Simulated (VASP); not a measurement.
# GaN in VASP: single point with HSE06

Aim: the single point of GaN with HSE06.

Everything below comes from runs of VASP 6.6.1. Logs are shortened: lines on timing, memory, paths and dates and some standing lists are left out, and cuts for length are marked.

## 1. The cell of the first run

The cell holds a slab with vacuum, 2 atoms: a = 3.184 Å, b = 3.184 Å, c = 21.400 Å, α = 90.00°, β = 90.00°, γ = 120.00°.

## 2. Single point, HSE06

POSCAR

```
GaN
1.0
    3.1835515488      0.0000000000      0.0000000000
   -1.5917757744      2.7570365155      0.0000000000
    0.0000000000      0.0000000000     21.4000000000
Ga N
1 1
Direct
    0.3333333333      0.6666666667      0.6471060459
    0.0000000000      0.0000000000      0.6481178671
```

INCAR.step1

```
PREC = Accurate
ENCUT = 520
EDIFF = 1E-5
ISMEAR = 0
SIGMA = 0.04
LREAL = False
LASPH = True
NELM = 120
ALGO = Normal
ISIF = 2
LWAVE = True
LDIPOL = True
IDIPOL = 3
DIPOL = 0.5 0.5 0.648
GGA = PE
NBANDS = 16
GGA_COMPAT = False
NELMDL = -8
```

INCAR.step2

```
PREC = Accurate
ENCUT = 520
EDIFF = 1E-6
ISMEAR = 0
SIGMA = 0.04
LREAL = False
LASPH = True
NELM = 120
ALGO = Normal
ISIF = 2
LWAVE = False
LCHARG = True
LDIPOL = True
IDIPOL = 3
DIPOL = 0.5 0.5 0.648
GGA = PE
LHFCALC = True
HFSCREEN = 0.2079
PRECFOCK = Normal
LELF = True
LVHAR = True
LVACPOTAV = True
ISTART = 1
NBANDS = 16
GGA_COMPAT = False
```

KPOINTS

```
regular mesh
0
Gamma
  6 6 1
```

Potentials or basis: VASP PAW PBE potentials, release 64 (Ga_d, N).

Started as:

```console
$ cat potpaw_PBE.64/Ga_d/POTCAR potpaw_PBE.64/N/POTCAR > POTCAR
$ cp INCAR.step1 INCAR
$ mpirun -np 1 vasp_std > vasp.out
$ cp INCAR.step2 INCAR
$ mpirun -np 1 vasp_std > vasp.out
```

OUTCAR:

```text
PREC = Accurate
   ENCUT = 520
   EDIFF = 1E-6
   ISMEAR = 0
   LREAL = False
   LASPH = True
   NELM = 120
   ISIF = 2
   GGA = PE
   LHFCALC = True
   HFSCREEN = 0.2079
   PRECFOCK = Normal
   ISTART = 1

 ion  position               nearest neighbor table
   1  0.333  0.667  0.647-   2 1.84   2 1.84   2 1.84
   2  0.000  0.000  0.648-   1 1.84   1 1.84   1 1.84

  LATTYP: Found a hexagonal cell.
 ALAT       =     3.1835515488
 C/A-ratio  =     6.7220522966

  Lattice vectors:

 A1 = (   3.1835515488,   0.0000000000,   0.0000000000)
 A2 = (  -1.5917757744,   2.7570365155,   0.0000000000)
 A3 = (   0.0000000000,   0.0000000000,  21.4000000000)

Analysis of symmetry for initial positions (statically):
=====================================================================
 Subroutine PRICEL returns:
 Original cell was already a primitive cell.

 Routine SETGRP: Setting up the symmetry group for a
 hexagonal supercell.

 Subroutine GETGRP returns: Found  6 space group operations
 (whereof  6 operations were pure point group operations)
 out of a pool of 24 trial point group operations.

The static configuration has the point symmetry C_3v.

Analysis of symmetry for dynamics (positions and initial velocities):
=====================================================================
 Subroutine PRICEL returns:
 Original cell was already a primitive cell.

 Routine SETGRP: Setting up the symmetry group for a
 hexagonal supercell.

 Subroutine GETGRP returns: Found  6 space group operations
 (whereof  6 operations were pure point group operations)
 out of a pool of 24 trial point group operations.

The dynamic configuration has the point symmetry C_3v.

 Subroutine INISYM returns: Found  6 space group operations
 (whereof  6 operations are pure point group operations),
 and found     1 'primitive' translations

----------------------------------------------------------------------------------------

                                     Primitive cell

  volume of cell :     187.8314

  direct lattice vectors                    reciprocal lattice vectors
     3.183551549  0.000000000  0.000000000     0.314114593  0.181354145  0.000000000
    -1.591775774  2.757036515  0.000000000     0.000000000  0.362708290  0.000000000
     0.000000000  0.000000000 21.400000000     0.000000000  0.000000000  0.046728972

  length of vectors
     3.183551549  3.183551549 21.400000000     0.362708290  0.362708290  0.046728972

  position of ions in fractional coordinates (direct lattice)
     0.333333333  0.666666667  0.647106046
     0.000000000  0.000000000  0.648117867

  ion indices of the primitive-cell ions
   primitive index   ion index
                 1           1
                 2           2

----------------------------------------------------------------------------------------

 KPOINTS: regular mesh

Automatic generation of k-mesh.
 Grid dimensions read from file:
 generate k-points for:    6    6    1

 Generating k-lattice:

  Cartesian coordinates                     Fractional coordinates (reciprocal lattice)
     0.052352432  0.030225691  0.000000000     0.166666667  0.000000000  0.000000000
     0.000000000  0.060451382  0.000000000     0.000000000  0.166666667  0.000000000
     0.000000000  0.000000000  0.046728972     0.000000000  0.000000000  1.000000000

  Length of vectors
     0.060451382  0.060451382  0.046728972

  Shift w.r.t. Gamma in fractional coordinates (k-lattice)
     0.000000000  0.000000000  0.000000000

 Subroutine IBZKPT returns following result:
 ===========================================

 Found      7 irreducible k-points:

 Following reciprocal coordinates:
            Coordinates               Weight
  0.000000  0.000000  0.000000      1.000000
  0.166667  0.000000  0.000000      6.000000
  0.333333  0.000000  0.000000      6.000000
  0.500000  0.000000  0.000000      3.000000
  0.166667  0.166667  0.000000      6.000000
  0.333333  0.166667  0.000000     12.000000
  0.333333  0.333333  0.000000      2.000000
   k-points           NKPTS =      7   k-points in BZ     NKDIM =     36   number of bands    NBANDS=     16
   number of dos      NEDOS =    301   number of ions     NIONS =      2
   total plane-waves  NPLWV =  92160
   dimension x,y,z NGX =    24 NGY =   24 NGZ =  160
   dimension x,y,z NGXF=    48 NGYF=   48 NGZF=  320
   ions per type =               1   1
   NGX,Y,Z   is equivalent  to a cutoff of  12.53, 12.53, 12.43 a.u.
   NGXF,Y,Z  is equivalent  to a cutoff of  25.07, 25.07, 24.86 a.u.
 SYSTEM =  unknown system
   PREC   = accura    normal or accurate (medium, high low for compatibility)
   ISTART =      1    job   : 0-new  1-cont  2-samecut
   ICHARG =      0    charge: 1-file 2-atom 10-const
   ISPIN  =      1    spin polarized calculation?
   LNONCOLLINEAR =      F non collinear calculations
   LSORBIT =      F    spin-orbit coupling
   LASPH  =      T    aspherical Exc in radial PAW
   ENCUT  =  520.0 eV  38.22 Ry    6.18 a.u.   5.92  5.92 39.79*2*pi/ulx,y,z
   NELM   =    120;   NELMIN=  2; NELMDL=  0     # of ELM steps
   EDIFF  = 0.1E-05   stopping-criterion for ELM
   LREAL  =      F    real-space projection
   EDIFFG = 0.1E-04   stopping-criterion for IOM
   NSW    =      0    number of steps for IOM
   IBRION =     -1    ionic relax: 0-MD 1-quasi-New 2-CG
   NFREE  =      0    steps in history (QN), initial steepest desc. (CG)
   ISIF   =      2    stress and relaxation
   ISYM   =      3    0-nonsym 1-usesym 2-fastsym
   POTIM  = 0.5000    time-step for ionic-motion
   TEBEG  =    0.0;   TEEND  =   0.0 temperature during run
   PSTRESS=    0.0 pullay stress
   NELECT =      18.0000    total number of electrons
   NUPDOWN=      -1.0000    fix difference up-down
   EMIN   =  10.00;   EMAX   =-10.00  energy-range for DOS
   EFERMI =   0.00;   METHOD = LEGACY
   ISMEAR =     0;   SIGMA  =   0.04  broadening in eV -4-tet -1-fermi 0-gaus
   EFERMI_NEDOS =   21; number of points for ismear=-14 and -15
   IALGO  =     38    algorithm
   IMIX   =      1    mixing-type and parameters
     AMIX     =   0.40;   BMIX     =  1.00
     AMIX_MAG =   1.60;   BMIX_MAG =  1.00
  volume/ion in A,a.u.               =      93.92       633.77
  Fermi-wavevector in a.u.,A,eV,Ry     =   0.749163  1.415713  7.636203  0.561245
  Thomas-Fermi vector in A             =   1.845619
   LORBIT       =      0    0 simple, 1 ext, 2 COOP (PROOUT), +10 PAW based schemes
   GGA     = PE    functional components
   LHFCALC =     T    Hartree Fock is set to
   PRECFOCK=normal    Normal, Fast or Accurate (Low or Medium for compatibility)
   ENCUT4O =  -1.0   cutoff for four orbital integrals eV
   NKREDX  =     1    reduce k-point grid by
   NKREDY  =     1    reduce k-point grid by
   NKREDZ  =     1    reduce k-point grid by
   AEXX    =    0.2500 exact exchange contribution
   HFSCREEN=    0.2079 screening length (either q_TF or 0.3 A-1)
   HFSCREENC=   0.2079 screening length for correlation (either q_TF or 0.3 A-1)
   ENCUTFOCK=  -1.0 apply spherical cutoff to Coloumb kernel
   IVDW    =     0    specifies the selected vdW correction
   LEPSILON=     F    determine dielectric tensor
   LRPA    =     F    only Hartree local field effects (RPA)
 non-spin polarized calculation
 Gauss-broadening in eV      SIGMA  =   0.04
  energy-cutoff  :      520.00
  volume of cell :      187.83
 maximum number of plane-waves:      5084
 NGX is ok and might be reduce to    24
  NGX = 18; NGY = 18; NGZ =120

 number of electron      17.9999997 magnetization

 dipolmoment           0.000000      0.000000      0.007332 electrons x Angstroem

 Free energy of the ion-electron system (eV)
  ---------------------------------------------------
  ext. energy  EPLUGINS =         0.00000000
  ---------------------------------------------------
  free energy    TOTEN  =       -13.96025591 eV

  energy without entropy =      -13.96025591  energy(sigma->0) =      -13.96025591

 E-fermi :  -4.5520     XC(G=0):  -1.8689

 val. band max:       -4.7864550649   @ k =   0.3333   0.3333   0.0000
 cond. band min:      -1.2293122450   @ k =   0.0000   0.0000   0.0000
 fundamental gap:      3.5571428200
 Fermi energy:        -4.5520007987

 k-point     1 :       0.0000    0.0000    0.0000
  band No.  band energies     occupation
      1     -21.7935      2.00000
      2     -20.1490      2.00000
      3     -20.1490      2.00000
      4     -19.9271      2.00000
      5     -19.9271      2.00000
      6     -18.9485      2.00000
[... 8 lines left out ...]
     15       2.9605      0.00000
     16       3.4912      0.00000

 k-point     2 :       0.1667    0.0000    0.0000
  band No.  band energies     occupation
      1     -21.6164      2.00000
      2     -20.1542      2.00000
      3     -20.0751      2.00000
      4     -19.9588      2.00000
      5     -19.9317      2.00000
      6     -18.7468      2.00000
[... 8 lines left out ...]
     15       3.6139      0.00000
     16       3.7832      0.00000

 k-point     3 :       0.3333    0.0000    0.0000
  band No.  band energies     occupation
      1     -21.3452      2.00000
      2     -20.1094      2.00000
      3     -20.0196      2.00000
      4     -19.9425      2.00000
      5     -19.9192      2.00000
      6     -18.0960      2.00000
[... 8 lines left out ...]
     15       4.6152      0.00000
     16       4.8095      0.00000

 k-point     4 :       0.5000    0.0000    0.0000
  band No.  band energies     occupation
      1     -21.2614      2.00000
      2     -20.0643      2.00000
      3     -20.0479      2.00000
      4     -19.9459      2.00000
      5     -19.8397      2.00000
      6     -17.5325      2.00000
[... 8 lines left out ...]
     15       5.9557      0.00000
     16       6.1110      0.00000

 k-point     5 :       0.1667    0.1667    0.0000
  band No.  band energies     occupation
      1     -21.3935      2.00000
      2     -20.1509      2.00000
      3     -19.9999      2.00000
      4     -19.9556      2.00000
      5     -19.9413      2.00000
      6     -18.2959      2.00000
[... 8 lines left out ...]
     15       4.3155      0.00000
     16       4.8083      0.00000

 k-point     6 :       0.3333    0.1667    0.0000
  band No.  band energies     occupation
      1     -21.2339      2.00000
      2     -20.1093      2.00000
      3     -20.0360      2.00000
      4     -19.9589      2.00000
      5     -19.8560      2.00000
      6     -17.5258      2.00000
[... 8 lines left out ...]
     15       5.8072      0.00000
     16       5.9748      0.00000

 k-point     7 :       0.3333    0.3333    0.0000
  band No.  band energies     occupation
      1     -21.1704      2.00000
      2     -20.1208      2.00000
      3     -20.0321      2.00000
      4     -19.9796      2.00000
      5     -19.8481      2.00000
      6     -17.1448      2.00000
[... 8 lines left out ...]
     15       7.3633      0.00000
     16       7.5060      0.00000

------------------------ aborting loop because EDIFF is reached ----------------------------------------

  FORCE on cell =-STRESS in cart. coord.  units (eV):
  Direction    XX          YY          ZZ          XY          YZ          ZX
  --------------------------------------------------------------------------------------
  -------------------------------------------------------------------------------------
  Total       -0.1688233     -0.1688233     -0.0129459     -0.0000000      0.0000000      0.0000000
  in kB       -1.4400412     -1.4400412     -0.1104270     -0.0000000      0.0000000      0.0000000
  external PRESSURE =      -0.9968365 kB  Pullay stress =       0.0000000 kB

 VOLUME and BASIS-vectors are now :
 -----------------------------------------------------------------------------
  energy-cutoff  :      520.00
  volume of cell :      187.83
      direct lattice vectors                 reciprocal lattice vectors
     3.183551549  0.000000000  0.000000000     0.314114593  0.181354145  0.000000000
    -1.591775774  2.757036515  0.000000000     0.000000000  0.362708290  0.000000000
     0.000000000  0.000000000 21.400000000     0.000000000  0.000000000  0.046728972

 POSITION                                       TOTAL-FORCE (eV/Angst)
 -----------------------------------------------------------------------------------
     -0.00000      1.83802     13.84807         0.000000      0.000000      0.105291
      0.00000      0.00000     13.86972        -0.000000     -0.000000     -0.105291
 -----------------------------------------------------------------------------------
    total drift:                               -0.000005      0.000004      0.000154

  FREE ENERGIE OF THE ION-ELECTRON SYSTEM (eV)
  ---------------------------------------------------
  free  energy   TOTEN  =       -13.9602559133 eV

  energy  without entropy=      -13.9602559133  energy(sigma->0) =      -13.96025591

 vacuum level on the upper side and lower side of the slab         1.294         1.141
```

Run time: 56 min. Hardware: 1 thread of Oxide Virtual Turin-like, shared host; peak memory 0.39 GiB.

What came out:

```yaml
Free_energy: -13.9603 eV
Largest_force: 0.105 eV/Å
Band_gap_on_the_k_mesh: 3.56 eV (least direct gap 3.77 eV)
```

Forces in eV/Å, atoms in the order of the input:
```
Ga   0.000  0.000  0.105
N    0.000  0.000 -0.105
```

Caveat: the PAW data sets were made with another functional, which shifts forces and pressure a little.
